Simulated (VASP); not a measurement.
# Co (Fd-3m) in VASP: notebook

Runs on Co. Level: LDA. Tasks: single point.

Everything below comes from runs of VASP 6.6.1. Logs are shortened: lines on timing, memory, paths and dates and some standing lists are left out, and cuts for length are marked.

## 1. The cell of the first run

It takes space group Fd-3m (No. 227, cubic). Conventional cell: a = 4.794 Å, b = 4.794 Å, c = 4.794 Å, α = 90.00°, β = 90.00°, γ = 90.00°. Within 2.7 Å of Co (site symmetry -43m) lie 4 Co at 2.08 Å.

## 2. Single point, LDA

Contents of INCAR:

```
SYSTEM = Co
  PREC = Accurate
  ENCUT = 520
  EDIFF = 1E-6
  ISMEAR = -1
  SIGMA = 0.1
  LREAL = .False.
  LASPH = .True.
  NELM = 100
  ALGO = Normal
  ISIF = 2
  LWAVE = .False.
  LCHARG = .True.
  GGA = CA
  LELF = .True.
  LVHAR = .True.
  NBANDS = 16
```

Contents of KPOINTS:

```
Automatic mesh
0
Gamma
  19 19 19
  0 0 0
```

Contents of POSCAR:

```
Co
1.0
    0.0000000000      2.3969338415      2.3969338415
    2.3969338415      0.0000000000      2.3969338415
    2.3969338415      2.3969338415      0.0000000000
Co
2
Direct
    0.1250000000      0.1250000000      0.1250000000
    0.8750000000      0.8750000000      0.8750000000
```

Potentials or basis: VASP PAW LDA potentials, release 64 (Co).

Started as:

```console
> cat potpaw_LDA.64/Co/POTCAR > POTCAR
> mpirun -np 1 vasp_std > vasp.out
```

OUTCAR:

```text
SYSTEM = Co
   PREC = Accurate
   ENCUT = 520
   EDIFF = 1E-6
   ISMEAR = -1
   LREAL = .False.
   LASPH = .True.
   NELM = 100
   ISIF = 2
   GGA = CA

 ion  position               nearest neighbor table
   1  0.125  0.125  0.125-   2 2.08   2 2.08   2 2.08   2 2.08
   2  0.875  0.875  0.875-   1 2.08   1 2.08   1 2.08   1 2.08

  LATTYP: Found a face centered cubic cell.
 ALAT       =     4.7938676830

  Lattice vectors:

 A1 = (   0.0000000000,   2.3969338415,   2.3969338415)
 A2 = (   2.3969338415,   0.0000000000,   2.3969338415)
 A3 = (   2.3969338415,   2.3969338415,   0.0000000000)

Analysis of symmetry for initial positions (statically):
=====================================================================
 Subroutine PRICEL returns:
 Original cell was already a primitive cell.

 Routine SETGRP: Setting up the symmetry group for a
 face centered cubic supercell.

 Subroutine GETGRP returns: Found 48 space group operations
 (whereof 12 operations were pure point group operations)
 out of a pool of 48 trial point group operations.

The static configuration has the point symmetry D_3d.
 The point group associated with its full space group is O_h .

Analysis of symmetry for dynamics (positions and initial velocities):
=====================================================================
 Subroutine PRICEL returns:
 Original cell was already a primitive cell.

 Routine SETGRP: Setting up the symmetry group for a
 face centered cubic supercell.

 Subroutine GETGRP returns: Found 48 space group operations
 (whereof 12 operations were pure point group operations)
 out of a pool of 48 trial point group operations.

The dynamic configuration has the point symmetry D_3d.
 The point group associated with its full space group is O_h .

 Subroutine INISYM returns: Found 48 space group operations
 (whereof 12 operations are pure point group operations),
 and found     1 'primitive' translations

----------------------------------------------------------------------------------------

                                     Primitive cell

  volume of cell :      27.5422

  direct lattice vectors                    reciprocal lattice vectors
     0.000000000  2.396933842  2.396933842    -0.208599833  0.208599833  0.208599833
     2.396933842  0.000000000  2.396933842     0.208599833 -0.208599833  0.208599833
     2.396933842  2.396933842  0.000000000     0.208599833  0.208599833 -0.208599833

  length of vectors
     3.389776347  3.389776347  3.389776347     0.361305510  0.361305510  0.361305510

  position of ions in fractional coordinates (direct lattice)
     0.125000000  0.125000000  0.125000000
     0.875000000  0.875000000  0.875000000

  ion indices of the primitive-cell ions
   primitive index   ion index
                 1           1
                 2           2

----------------------------------------------------------------------------------------

 KPOINTS: Automatic mesh

Automatic generation of k-mesh.
 Grid dimensions read from file:
 generate k-points for:   19   19   19

 Generating k-lattice:

  Cartesian coordinates                     Fractional coordinates (reciprocal lattice)
    -0.010978939  0.010978939  0.010978939     0.052631579  0.000000000  0.000000000
     0.010978939 -0.010978939  0.010978939     0.000000000  0.052631579  0.000000000
     0.010978939  0.010978939 -0.010978939     0.000000000  0.000000000  0.052631579

  Length of vectors
     0.019016079  0.019016079  0.019016079

  Shift w.r.t. Gamma in fractional coordinates (k-lattice)
     0.000000000  0.000000000  0.000000000

 Subroutine IBZKPT returns following result:
 ===========================================

 Found    220 irreducible k-points:

 Following reciprocal coordinates:
            Coordinates               Weight
  0.000000  0.000000  0.000000      1.000000
  0.052632  0.000000  0.000000      8.000000
  0.105263  0.000000  0.000000      8.000000
  0.157895  0.000000  0.000000      8.000000
  0.210526  0.000000  0.000000      8.000000
  0.263158  0.000000  0.000000      8.000000
[... 16 lines left out ...]
 -0.315789  0.052632  0.000000     24.000000
 -0.263158  0.052632  0.000000     24.000000
 [... further k-points ...]
   k-points           NKPTS =    220   k-points in BZ     NKDIM =    220   number of bands    NBANDS=     16
   number of dos      NEDOS =    301   number of ions     NIONS =      2
   total plane-waves  NPLWV =  21952
   dimension x,y,z NGX =    28 NGY =   28 NGZ =   28
   dimension x,y,z NGXF=    56 NGYF=   56 NGZF=   56
   ions per type =               2
   NGX,Y,Z   is equivalent  to a cutoff of  13.73, 13.73, 13.73 a.u.
   NGXF,Y,Z  is equivalent  to a cutoff of  27.46, 27.46, 27.46 a.u.
 SYSTEM =  Co
   PREC   = accura    normal or accurate (medium, high low for compatibility)
   ISTART =      0    job   : 0-new  1-cont  2-samecut
   ICHARG =      2    charge: 1-file 2-atom 10-const
   ISPIN  =      1    spin polarized calculation?
   LNONCOLLINEAR =      F non collinear calculations
   LSORBIT =      F    spin-orbit coupling
   LASPH  =      T    aspherical Exc in radial PAW
   ENCUT  =  520.0 eV  38.22 Ry    6.18 a.u.   6.30  6.30  6.30*2*pi/ulx,y,z
   NELM   =    100;   NELMIN=  2; NELMDL= -5     # of ELM steps
   EDIFF  = 0.1E-05   stopping-criterion for ELM
   LREAL  =      F    real-space projection
   EDIFFG = 0.1E-04   stopping-criterion for IOM
   NSW    =      0    number of steps for IOM
   IBRION =     -1    ionic relax: 0-MD 1-quasi-New 2-CG
   NFREE  =      0    steps in history (QN), initial steepest desc. (CG)
   ISIF   =      2    stress and relaxation
   ISYM   =      2    0-nonsym 1-usesym 2-fastsym
   POTIM  = 0.5000    time-step for ionic-motion
   TEBEG  =    0.0;   TEEND  =   0.0 temperature during run
   PSTRESS=    0.0 pullay stress
   NELECT =      18.0000    total number of electrons
   NUPDOWN=      -1.0000    fix difference up-down
   EMIN   =  10.00;   EMAX   =-10.00  energy-range for DOS
   EFERMI =   0.00;   METHOD = LEGACY
   ISMEAR =    -1;   SIGMA  =   0.10  broadening in eV -4-tet -1-fermi 0-gaus
   EFERMI_NEDOS =   21; number of points for ismear=-14 and -15
   IALGO  =     38    algorithm
   IMIX   =      4    mixing-type and parameters
     AMIX     =   0.40;   BMIX     =  1.00
     AMIX_MAG =   1.60;   BMIX_MAG =  1.00
  volume/ion in A,a.u.               =      13.77        92.93
  Fermi-wavevector in a.u.,A,eV,Ry     =   1.420691  2.684717 27.461494  2.018363
  Thomas-Fermi vector in A             =   2.541580
   LORBIT       =      0    0 simple, 1 ext, 2 COOP (PROOUT), +10 PAW based schemes
   GGA     = CA    functional components
   LHFCALC =     F    Hartree Fock is set to
   AEXX    =    0.0000 exact exchange contribution
   IVDW    =     0    specifies the selected vdW correction
   LEPSILON=     F    determine dielectric tensor
   LRPA    =     F    only Hartree local field effects (RPA)
 non-spin polarized calculation
  energy-cutoff  :      520.00
  volume of cell :       27.54
 maximum number of plane-waves:       756
 NGX is ok and might be reduce to    28
   NGX = 13   NGY = 13   NGZ = 13

 number of electron      18.0000008 magnetization

 Free energy of the ion-electron system (eV)
  ---------------------------------------------------
  ext. energy  EPLUGINS =         0.00000000
  ---------------------------------------------------
  free energy    TOTEN  =       -13.63188706 eV

  energy without entropy =      -13.50468085  energy(sigma->0) =      -13.56828396

 E-fermi :   6.9369     XC(G=0): -12.0824

 val. band max:        6.9363769328   @ k =  -0.2105   0.3158   0.1053
 cond. band min:       6.9377970504   @ k =   0.2632   0.1579   0.0000
 fundamental gap:      0.0014201176
 Fermi energy:         6.9369191353

 k-point     1 :       0.0000    0.0000    0.0000
  band No.  band energies     occupation
      1      -0.3344      2.00000
      2       3.5761      2.00000
      3       3.5761      2.00000
      4       3.7924      2.00000
      5       3.7924      2.00000
      6       3.7924      2.00000
[... 8 lines left out ...]
     15      21.2233      0.00000
     16      21.2233      0.00000

 k-point     2 :       0.0526    0.0000    0.0000
  band No.  band energies     occupation
      1      -0.2761      2.00000
      2       3.5311      2.00000
      3       3.5311      2.00000
      4       3.7953      2.00000
      5       3.8520      2.00000
      6       3.8520      2.00000
[... 8 lines left out ...]
     15      21.8882      0.00000
     16      21.9018      0.00000

 k-point     3 :       0.1053    0.0000    0.0000
  band No.  band energies     occupation
      1      -0.1028      2.00000
      2       3.4605      2.00000
      3       3.4605      2.00000
      4       3.8054      2.00000
      5       3.9623      2.00000
      6       3.9623      2.00000
[... 8 lines left out ...]
     15      21.8545      0.00000
     16      22.6934      0.00000

 k-point     4 :       0.1579    0.0000    0.0000
  band No.  band energies     occupation
      1       0.1807      2.00000
      2       3.4074      2.00000
      3       3.4074      2.00000
      4       3.8266      2.00000
      5       4.0678      2.00000
      6       4.0678      2.00000
[... 8 lines left out ...]
     15      21.4637      0.00000
     16      23.3751      0.00000
[... 324 lines left out ...]
 k-point    22 :      -0.3684    0.0526    0.0000
  band No.  band energies     occupation
      1       2.3169      2.00000
      2       3.4176      2.00000
      3       3.5910      2.00000
      4       3.8540      2.00000
      5       4.0018      2.00000
      6       4.1329      2.00000
[... 8 lines left out ...]
     15      19.8749      0.00000
     16      21.4533      0.00000

 k-point    23 :      -0.3158    0.0526    0.0000
  band No.  band energies     occupation
      1       1.7850      2.00000
      2       3.3434      2.00000
      3       3.5369      2.00000
      4       3.9223      2.00000
      5       4.0515      2.00000
      6       4.2208      2.00000
[... 8 lines left out ...]
     15      20.1528      0.00000
     16      21.5941      0.00000

 k-point    24 :      -0.2632    0.0526    0.0000
  band No.  band energies     occupation
      1       1.2505      2.00000
      2       3.2982      2.00000
      3       3.4955      2.00000
      4       3.9106      2.00000
      5       4.0830      2.00000
      6       4.2655      2.00000
[... 8 lines left out ...]
     15      20.5095      0.00000
     16      21.8607      0.00000

 [... further k-points ...]
[... 5 lines left out ...]
  --------------------------------------------------------------------------------------
  -------------------------------------------------------------------------------------
  Total       -0.3033542     -0.3033542     -0.3033542      0.0000000      0.0000000      0.0000000
  in kB      -17.6466585    -17.6466585    -17.6466585      0.0000000      0.0000000      0.0000000
  external PRESSURE =     -17.6466585 kB  Pullay stress =       0.0000000 kB

 VOLUME and BASIS-vectors are now :
 -----------------------------------------------------------------------------
  energy-cutoff  :      520.00
  volume of cell :       27.54
      direct lattice vectors                 reciprocal lattice vectors
     0.000000000  2.396933842  2.396933842    -0.208599833  0.208599833  0.208599833
     2.396933842  0.000000000  2.396933842     0.208599833 -0.208599833  0.208599833
     2.396933842  2.396933842  0.000000000     0.208599833  0.208599833 -0.208599833

 POSITION                                       TOTAL-FORCE (eV/Angst)
 -----------------------------------------------------------------------------------
      0.59923      0.59923      0.59923        -0.000000     -0.000000     -0.000000
      4.19463      4.19463      4.19463         0.000000      0.000000      0.000000
 -----------------------------------------------------------------------------------
    total drift:                                0.000000      0.000000     -0.000000

  FREE ENERGIE OF THE ION-ELECTRON SYSTEM (eV)
  ---------------------------------------------------
  free  energy   TOTEN  =       -13.6318870608 eV

  energy  without entropy=      -13.5046808496  energy(sigma->0) =      -13.56828396
```

Wall time 1.8 min (1 thread of AMD EPYC 7R43 (Zen 3), shared host); peak memory 0.17 GiB.

Results:

```yaml
Free_energy: -13.6319 eV
Pressure: -1.8 GPa
Band_gap_on_the_k_mesh: zero (band 9 reaches 7.45 eV, above the bottom of band 10 at 6.54 eV)
```

Levels at points of the mesh, in eV from the Fermi level:
```csv
k point,band 5,band 6,band 7,band 8,band 9,band 10,band 11,band 12,band 13,band 14
"(0.00, 0.00, 0.00)",-3.14,-3.14,-1.17,-1.17,-1.17,0.35,0.35,14.07,14.07,14.07
```

Caveat: the run has no spin polarisation.

## 3. Single point, LDA

Contents of INCAR:

```
SYSTEM = Co
ALGO     = Normal         ! electronic algorithm
EDIFF    = 1E-6           ! SCF threshold, eV
ENCUT    = 600            ! plane-wave cutoff, eV
GGA      = CA             ! functional
GGA_COMPAT= .FALSE.      
ISIF     = 2              ! what is computed and relaxed
ISMEAR   = -1             ! smearing method
LASPH    = .TRUE.         ! aspherical terms in the spheres
LCHARG   = .TRUE.         ! write CHGCAR
LELF     = .TRUE.         ! ELF
LREAL    = .FALSE.        ! projectors in reciprocal space
LVHAR    = .TRUE.       
LWAVE    = .FALSE.        ! write WAVECAR
NBANDS   = 24             ! bands
NELM     = 120            ! most SCF steps
PREC     = Accurate       ! precision mode
SIGMA    = 0.1            ! smearing width, eV
```

Contents of KPOINTS:

```
k-points
0
G
  11 11 11
  0 0 0
```

POSCAR is that of step 2.

Potentials or basis: VASP PAW LDA potentials, release 64 (Co_sv).

Started as:

```console
> cat potpaw_LDA.64/Co_sv/POTCAR > POTCAR
> mpirun -np 1 vasp_std > vasp.out
```

Run time: 34 s. Hardware: 1 thread of Intel Xeon 6975P-C (Granite Rapids), shared host; peak memory 0.15 GiB.

The run converged. Its results:

* Free energy: -13.6653 eV
* Pressure: -2.7 GPa
* Band gap on the k mesh: zero (band 17 reaches 8.71 eV, above the bottom of band 18 at 7.94 eV)

Levels at points of the mesh, in eV from the Fermi level:
```
           k point  band 13  band 14  band 15  band 16  band 17  band 18  band 19  band 20  band 21  band 22
(0.00, 0.00, 0.00)    -3.17    -3.17    -1.18    -1.18    -1.18     0.35     0.35    14.02    14.02    14.02
```

Caveat: the run has no spin polarisation. Spin polarisation is off, so any magnetic state and its effect on volume and gap are missing.

## 4. Single point, LDA

Contents of INCAR:

```
PREC     = Accurate       # precision mode
ENCUT    = 600            # plane-wave cutoff, eV
EDIFF    = 1E-6           # SCF threshold, eV
ISMEAR   = -1             # smearing method
SIGMA    = 0.1            # smearing width, eV
LREAL    = False          # projectors in reciprocal space
LASPH    = True           # aspherical terms in the spheres
NELM     = 120            # most SCF steps
ALGO     = Normal         # electronic algorithm
ISIF     = 2              # what is computed and relaxed
LWAVE    = False          # write WAVECAR
LCHARG   = False          # write CHGCAR
NBANDS   = 24             # bands
GGA_COMPAT= False
```

Contents of KPOINTS:

```
regular mesh
0
Gamma
  13 13 13
```

POSCAR is that of step 3.

Potentials or basis: VASP PAW LDA potentials, release 64 (Co_sv).

Started as:

```console
> cat potpaw_LDA.64/Co_sv/POTCAR > POTCAR
> mpirun -np 1 vasp_std > vasp.out
```

OUTCAR:

```text
PREC = Accurate
   ENCUT = 600
   EDIFF = 1E-6
   ISMEAR = -1
   LREAL = False
   LASPH = True
   NELM = 120
   ISIF = 2

 ion  position               nearest neighbor table
   1  0.125  0.125  0.125-   2 2.08   2 2.08   2 2.08   2 2.08
   2  0.875  0.875  0.875-   1 2.08   1 2.08   1 2.08   1 2.08

  LATTYP: Found a face centered cubic cell.
 ALAT       =     4.7938676830

  Lattice vectors:

 A1 = (   0.0000000000,   2.3969338415,   2.3969338415)
[... 835 lines left out ...]
------------------------ aborting loop because EDIFF is reached ----------------------------------------

  FORCE on cell =-STRESS in cart. coord.  units (eV):
  Direction    XX          YY          ZZ          XY          YZ          ZX
  --------------------------------------------------------------------------------------
  -------------------------------------------------------------------------------------
  Total       -0.4782736     -0.4782736     -0.4782736     -0.0000000     -0.0000000      0.0000000
  in kB      -27.8220331    -27.8220331    -27.8220331     -0.0000000     -0.0000000      0.0000000
  external PRESSURE =     -27.8220331 kB  Pullay stress =       0.0000000 kB

 VOLUME and BASIS-vectors are now :
 -----------------------------------------------------------------------------
  energy-cutoff  :      600.00
  volume of cell :       27.54
      direct lattice vectors                 reciprocal lattice vectors
     0.000000000  2.396933842  2.396933842    -0.208599833  0.208599833  0.208599833
     2.396933842  0.000000000  2.396933842     0.208599833 -0.208599833  0.208599833
     2.396933842  2.396933842  0.000000000     0.208599833  0.208599833 -0.208599833

 POSITION                                       TOTAL-FORCE (eV/Angst)
 -----------------------------------------------------------------------------------
      0.59923      0.59923      0.59923        -0.000000     -0.000000     -0.000000
      4.19463      4.19463      4.19463         0.000000      0.000000      0.000000
 -----------------------------------------------------------------------------------
    total drift:                                0.000000      0.000000      0.000000

  FREE ENERGIE OF THE ION-ELECTRON SYSTEM (eV)
  ---------------------------------------------------
  free  energy   TOTEN  =       -13.6649671243 eV

  energy  without entropy=      -13.5385192759  energy(sigma->0) =      -13.60174320
```

It took 42 s on 1 thread of AMD EPYC 9R45 (Zen 5), shared host; peak memory 0.14 GiB.

Results:

- Free energy: -13.6650 eV
- Pressure: -2.8 GPa
- Band gap on the k mesh: zero (band 17 reaches 8.71 eV, above the bottom of band 18 at 7.78 eV)

Caveat: the run has no spin polarisation.

## 5. Overview

| potentials or basis | k mesh | cutoff (eV) | second run | gap on the mesh (eV) | pressure (GPa) |
| --- | --- | --- | --- | --- | --- |
| VASP PAW LDA potentials, release 64 (Co) | 19 × 19 × 19 | 520 | - | none | -1.8 |
| VASP PAW LDA potentials, release 64 (Co_sv) | 11 × 11 × 11 | 600 | valence_matched | none | -2.7 |
| VASP PAW LDA potentials, release 64 (Co_sv) | 13 × 13 × 13 | 600 | valence_matched | none | -2.8 |

Alike in all rows: task single point; level LDA; no spin polarisation; cell a = 3.390 Å, angles 60.0°, 2 atoms; smearing fermi-dirac 0.1 eV.

Caveats: the run has no spin polarisation.

Absolute energies hang on the potentials; compare differences alone.
